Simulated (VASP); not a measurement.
# Ag in VASP: single point with PBE

Aim: the single point of Ag with PBE.

Program: VASP 6.6.1. These are calculated values, not measurements. Logs are shortened: lines on timing, memory, paths and dates and some standing lists are left out, and cuts for length are marked.

## Step 1: The cell of the first run

The cell holds a disordered packing, 9 atoms: a = 5.339 Å, b = 5.066 Å, c = 6.281 Å, α = 104.66°, β = 82.86°, γ = 98.34°.

## Step 2: Single point, PBE

Input file INCAR:

```
SYSTEM = Ag
  PREC = Accurate
  ENCUT = 520
  EDIFF = 1E-6
  ISMEAR = 0
  SIGMA = 0.1
  LREAL = .FALSE.
  LASPH = .TRUE.
  NELM = 80
  ALGO = Normal
  ISIF = 2
  LWAVE = .FALSE.
  LCHARG = .FALSE.
  GGA = PE
  ISYM = 0
  NBANDS = 60
```

Input file KPOINTS:

```
Automatic mesh
0
Gamma
  2 3 2
  0.5 0 0.5
```

Input file POSCAR:

```
Ag
1.0
    5.3142264711     -0.3749334574      0.3513543289
   -0.3377865680      5.0039105988     -0.7136094605
    0.3234506665     -0.6982100396      6.2341465730
Ag
9
Direct
    0.5309459115      0.6007797687      0.9307435217
    0.3074508174      0.7126356378      0.3750994686
    0.9755210797      0.3790116125      0.0421383182
    0.7513927530      0.4900233387      0.4860414532
    0.4190922334      0.1567294580      0.1528218740
    0.1963923391      0.2678050262      0.5971062459
    0.0872428294      0.8232037872      0.8196805595
    0.6429168912      0.0456313105      0.7087731005
    0.8628692354      0.9344394211      0.2636989738
```

Potentials or basis: VASP PAW PBE potentials, release 64 (Ag).

On the command line:

```sh
cat potpaw_PBE.64/Ag/POTCAR > POTCAR
mpirun -np 1 vasp_std > vasp.out
```

OUTCAR:

```text
SYSTEM = Ag
   PREC = Accurate
   ENCUT = 520
   EDIFF = 1E-6
   ISMEAR = 0
   LREAL = .FALSE.
   LASPH = .TRUE.
   NELM = 80
   ISIF = 2
   GGA = PE
   ISYM = 0

 ion  position               nearest neighbor table
   1  0.531  0.601  0.931-   4 2.84   2 2.85   5 2.89   8 2.89   8 2.92   5 2.92   9 2.94   6 2.95
                             7 2.99   3 2.99   3 3.08   7 3.08
   2  0.307  0.713  0.375-   7 2.84   1 2.85   5 2.89   6 2.89   6 2.92   5 2.92   3 2.94   8 2.95
                             4 2.99   9 3.00   9 3.08   4 3.08
   3  0.976  0.379  0.042-   4 2.85   6 2.85   9 2.89   7 2.89   9 2.92   7 2.92   2 2.94   8 2.94
                             5 2.99   1 2.99   1 3.08   5 3.08
   4  0.751  0.490  0.486-   1 2.84   3 2.85   9 2.89   8 2.89   8 2.91   9 2.92   5 2.94   7 2.95
                             2 2.99   6 3.00   6 3.07   2 3.08
   5  0.419  0.157  0.153-   6 2.84   8 2.85   1 2.89   2 2.89   2 2.92   1 2.92   7 2.94   4 2.94
                             3 2.99   9 2.99   9 3.08   3 3.08
   6  0.196  0.268  0.597-   5 2.84   3 2.85   2 2.89   7 2.89   7 2.91   2 2.92   9 2.95   1 2.95
                             4 3.00   8 3.01   8 3.07   4 3.07
   7  0.087  0.823  0.820-   2 2.84   9 2.85   3 2.89   6 2.89   6 2.91   3 2.92   5 2.94   4 2.95
                             1 2.99   8 2.99   8 3.08   1 3.08
   8  0.643  0.046  0.709-   9 2.84   5 2.85   1 2.89   4 2.89   4 2.91   1 2.92   3 2.94   2 2.95
                             7 2.99   6 3.01   6 3.07   7 3.08
   9  0.863  0.934  0.264-   8 2.84   7 2.85   3 2.89   4 2.89   4 2.92   3 2.92   1 2.94   6 2.95
                             5 2.99   2 3.00   2 3.08   5 3.08

IMPORTANT INFORMATION: All symmetrisations will be switched off!
NOSYMM: (Re-)initialisation of all symmetry stuff for point group C_1.

----------------------------------------------------------------------------------------

                                     Primitive cell

  volume of cell :     161.9413

  direct lattice vectors                    reciprocal lattice vectors
     5.314226471 -0.374933457  0.351354329     0.189555521  0.011578231 -0.008538109
    -0.337786568  5.003910599 -0.713609460     0.012918702  0.203876503  0.022163428
     0.323450666 -0.698210040  6.234146573    -0.009204507  0.022684763  0.163425085

  length of vectors
     5.339010016  5.065812818  6.281456924     0.190100632  0.205484158  0.165248540

  position of ions in fractional coordinates (direct lattice)
     0.530945911  0.600779769  0.930743522
     0.307450817  0.712635638  0.375099469
     0.975521080  0.379011613  0.042138318
     0.751392753  0.490023339  0.486041453
     0.419092233  0.156729458  0.152821874
     0.196392339  0.267805026  0.597106246
     0.087242829  0.823203787  0.819680560
     0.642916891  0.045631310  0.708773100
     0.862869235  0.934439421  0.263698974

  ion indices of the primitive-cell ions
   primitive index   ion index
                 1           1
                 2           2
                 3           3
                 4           4
                 5           5
                 6           6
                 7           7
                 8           8
                 9           9

----------------------------------------------------------------------------------------

 KPOINTS: Automatic mesh

Automatic generation of k-mesh.
 Grid dimensions read from file:
 generate k-points for:    2    3    2

 Generating k-lattice:

  Cartesian coordinates                     Fractional coordinates (reciprocal lattice)
     0.094777761  0.005789116 -0.004269054     0.500000000  0.000000000 -0.000000000
     0.004306234  0.067958834  0.007387809     0.000000000  0.333333333  0.000000000
    -0.004602253  0.011342382  0.081712542     0.000000000 -0.000000000  0.500000000

  Length of vectors
     0.095050316  0.068494719  0.082624270

  Shift w.r.t. Gamma in fractional coordinates (k-lattice)
     0.500000000  0.000000000  0.500000000

 Subroutine IBZKPT returns following result:
 ===========================================

 Found      6 irreducible k-points:

 Following reciprocal coordinates:
            Coordinates               Weight
  0.250000  0.000000  0.250000      2.000000
 -0.250000  0.000000  0.250000      2.000000
  0.250000  0.333333  0.250000      2.000000
 -0.250000  0.333333  0.250000      2.000000
  0.250000 -0.333333  0.250000      2.000000
 -0.250000 -0.333333  0.250000      2.000000
   k-points           NKPTS =      6   k-points in BZ     NKDIM =      6   number of bands    NBANDS=     60
   number of dos      NEDOS =    301   number of ions     NIONS =      9
   total plane-waves  NPLWV =  76800
   dimension x,y,z NGX =    40 NGY =   40 NGZ =   48
   dimension x,y,z NGXF=    80 NGYF=   80 NGZF=   96
   ions per type =               9
   NGX,Y,Z   is equivalent  to a cutoff of  12.46, 13.13, 12.70 a.u.
   NGXF,Y,Z  is equivalent  to a cutoff of  24.91, 26.25, 25.41 a.u.
 SYSTEM =  Ag
   PREC   = accura    normal or accurate (medium, high low for compatibility)
   ISTART =      0    job   : 0-new  1-cont  2-samecut
   ICHARG =      2    charge: 1-file 2-atom 10-const
   ISPIN  =      1    spin polarized calculation?
   LNONCOLLINEAR =      F non collinear calculations
   LSORBIT =      F    spin-orbit coupling
   LASPH  =      T    aspherical Exc in radial PAW
   ENCUT  =  520.0 eV  38.22 Ry    6.18 a.u.   9.93  9.42 11.68*2*pi/ulx,y,z
   NELM   =     80;   NELMIN=  2; NELMDL= -5     # of ELM steps
   EDIFF  = 0.1E-05   stopping-criterion for ELM
   LREAL  =      F    real-space projection
   EDIFFG = 0.1E-04   stopping-criterion for IOM
   NSW    =      0    number of steps for IOM
   IBRION =     -1    ionic relax: 0-MD 1-quasi-New 2-CG
   NFREE  =      0    steps in history (QN), initial steepest desc. (CG)
   ISIF   =      2    stress and relaxation
   ISYM   =      0    0-nonsym 1-usesym 2-fastsym
   POTIM  = 0.5000    time-step for ionic-motion
   TEBEG  =    0.0;   TEEND  =   0.0 temperature during run
   PSTRESS=    0.0 pullay stress
   NELECT =      99.0000    total number of electrons
   NUPDOWN=      -1.0000    fix difference up-down
   EMIN   =  10.00;   EMAX   =-10.00  energy-range for DOS
   EFERMI =   0.00;   METHOD = LEGACY
   ISMEAR =     0;   SIGMA  =   0.10  broadening in eV -4-tet -1-fermi 0-gaus
   EFERMI_NEDOS =   21; number of points for ismear=-14 and -15
   IALGO  =     38    algorithm
   IMIX   =      4    mixing-type and parameters
     AMIX     =   0.40;   BMIX     =  1.00
     AMIX_MAG =   1.60;   BMIX_MAG =  1.00
  volume/ion in A,a.u.               =      17.99       121.43
  Fermi-wavevector in a.u.,A,eV,Ry     =   1.389422  2.625626 26.265943  1.930492
  Thomas-Fermi vector in A             =   2.513454
   LORBIT       =      0    0 simple, 1 ext, 2 COOP (PROOUT), +10 PAW based schemes
   GGA     = PE    functional components
   LHFCALC =     F    Hartree Fock is set to
   AEXX    =    0.0000 exact exchange contribution
   IVDW    =     0    specifies the selected vdW correction
   LEPSILON=     F    determine dielectric tensor
   LRPA    =     F    only Hartree local field effects (RPA)
 non-spin polarized calculation
 Gauss-broadening in eV      SIGMA  =   0.10
  energy-cutoff  :      520.00
  volume of cell :      161.94
 maximum number of plane-waves:      4372
   NGX = 19   NGY = 19   NGZ = 23

 number of electron      99.0000004 magnetization

 Free energy of the ion-electron system (eV)
  ---------------------------------------------------
  ext. energy  EPLUGINS =         0.00000000
  ---------------------------------------------------
  free energy    TOTEN  =       -24.75817255 eV

  energy without entropy =      -24.75817252  energy(sigma->0) =      -24.75817254

 E-fermi :   7.8465     XC(G=0): -11.8839

 val. band max:        7.4838723961   @ k =  -0.2500   0.3333   0.2500
 cond. band min:       8.2091665720   @ k =   0.2500  -0.3333   0.2500
 fundamental gap:      0.7252941758
 Fermi energy:         7.8464969295

 k-point     1 :       0.2500    0.0000    0.2500
  band No.  band energies     occupation
      1       0.8920      2.00000
      2       1.8902      2.00000
      3       1.9655      2.00000
      4       1.9660      2.00000
      5       2.0950      2.00000
      6       2.1484      2.00000
[... 52 lines left out ...]
     59      13.9820      0.00000
     60      14.3097      0.00000

 k-point     2 :      -0.2500    0.0000    0.2500
  band No.  band energies     occupation
      1       1.0387      2.00000
      2       1.6707      2.00000
      3       1.7580      2.00000
      4       2.0574      2.00000
      5       2.0715      2.00000
      6       2.1322      2.00000
[... 52 lines left out ...]
     59      14.1456      0.00000
     60      14.3260      0.00000

 k-point     3 :       0.2500    0.3333    0.2500
  band No.  band energies     occupation
      1       1.7915      2.00000
      2       1.8091      2.00000
      3       1.8223      2.00000
      4       1.9183      2.00000
      5       1.9754      2.00000
      6       1.9834      2.00000
[... 52 lines left out ...]
     59      15.2622      0.00000
     60      15.5332      0.00000

 k-point     4 :      -0.2500    0.3333    0.2500
  band No.  band energies     occupation
      1       1.7517      2.00000
      2       1.9029      2.00000
      3       1.9420      2.00000
      4       1.9674      2.00000
      5       2.0435      2.00000
      6       2.1017      2.00000
[... 52 lines left out ...]
     59      14.2065      0.00000
     60      14.3906      0.00000

 k-point     5 :       0.2500   -0.3333    0.2500
  band No.  band energies     occupation
      1       1.2723      2.00000
      2       1.8331      2.00000
      3       1.9483      2.00000
      4       1.9898      2.00000
      5       1.9961      2.00000
      6       2.1117      2.00000
[... 52 lines left out ...]
     59      15.9605      0.00000
     60      16.2056      0.00000

 k-point     6 :      -0.2500   -0.3333    0.2500
  band No.  band energies     occupation
      1       1.5940      2.00000
      2       1.8644      2.00000
      3       1.8724      2.00000
      4       1.8751      2.00000
      5       2.0123      2.00000
      6       2.0157      2.00000
[... 52 lines left out ...]
     59      15.4202      0.00000
     60      15.4239      0.00000

------------------------ aborting loop because EDIFF is reached ----------------------------------------

  FORCE on cell =-STRESS in cart. coord.  units (eV):
  Direction    XX          YY          ZZ          XY          YZ          ZX
  --------------------------------------------------------------------------------------
  -------------------------------------------------------------------------------------
  Total       -0.1095079     -0.1633450     -0.0933586      0.0148665     -0.0104830      0.0151671
  in kB       -1.0834245     -1.6160653     -0.9236493      0.1470824     -0.1037143      0.1500563
  external PRESSURE =      -1.2077130 kB  Pullay stress =       0.0000000 kB

 VOLUME and BASIS-vectors are now :
 -----------------------------------------------------------------------------
  energy-cutoff  :      520.00
  volume of cell :      161.94
      direct lattice vectors                 reciprocal lattice vectors
     5.314226471 -0.374933457  0.351354329     0.189555521  0.011578231 -0.008538109
    -0.337786568  5.003910599 -0.713609460     0.012918702  0.203876503  0.022163428
     0.323450666 -0.698210040  6.234146573    -0.009204507  0.022684763  0.163425085

 POSITION                                       TOTAL-FORCE (eV/Angst)
 -----------------------------------------------------------------------------------
      2.91968      2.15732      5.56022        -0.003562      0.001802     -0.001892
      1.51447      3.18879      1.93791         0.007299     -0.000429      0.001162
      5.06974      1.50136      0.33498        -0.004153     -0.000466     -0.005378
      3.98476      1.83095      2.94437         0.010814      0.000307      0.004291
      2.22364      0.52043      0.98812         0.001931     -0.001160      0.000389
      1.14635      0.84953      3.60034         0.007719     -0.002239      0.005292
      0.45069      3.51422      4.55322        -0.011636      0.001770     -0.001847
      3.63045     -0.50759      4.61192        -0.014419      0.000585     -0.005014
      4.35514      4.16822      1.28029         0.006006     -0.000171      0.002997
 -----------------------------------------------------------------------------------
    total drift:                               -0.000103      0.000069     -0.000030

  FREE ENERGIE OF THE ION-ELECTRON SYSTEM (eV)
  ---------------------------------------------------
  free  energy   TOTEN  =       -24.7581725539 eV

  energy  without entropy=      -24.7581725172  energy(sigma->0) =      -24.75817254
```

Wall time 22 s (1 thread of Intel Xeon 6975P-C (Granite Rapids), shared host); peak memory 0.26 GiB.

Results:

| Item | Value |
| --- | --- |
| Free energy | -24.7582 eV |
| Pressure | -0.1 GPa |
| Largest force | 0.015 eV/Å |
| Band gap on the k mesh | zero (an odd number of electrons rules out a gap without spin polarisation) |

Forces on the atoms (eV/Å):
```
Ag  -0.004  0.002 -0.002
Ag   0.007  0.000  0.001
Ag  -0.004  0.000 -0.005
Ag   0.011  0.000  0.004
Ag   0.002 -0.001  0.000
Ag   0.008 -0.002  0.005
Ag  -0.012  0.002 -0.002
Ag  -0.014  0.001 -0.005
Ag   0.006  0.000  0.003
```

Levels at points of the mesh, in eV from the Fermi level:
| k point | band 47 | band 48 | band 49 | band 50 | band 51 | band 52 | band 53 | band 54 |
| --- | --- | --- | --- | --- | --- | --- | --- | --- |
| (0.25, 0.00, 0.25) | -2.28 | -1.84 | -0.46 | 0.43 | 1.33 | 2.34 | 2.91 | 4.02 |

Caveat: the k points lie up to 0.60 Å⁻¹ apart, too coarse for converged energies and pressures of a metal.

The gap in the log of VASP goes by the Fermi energy; the results here count the filled bands.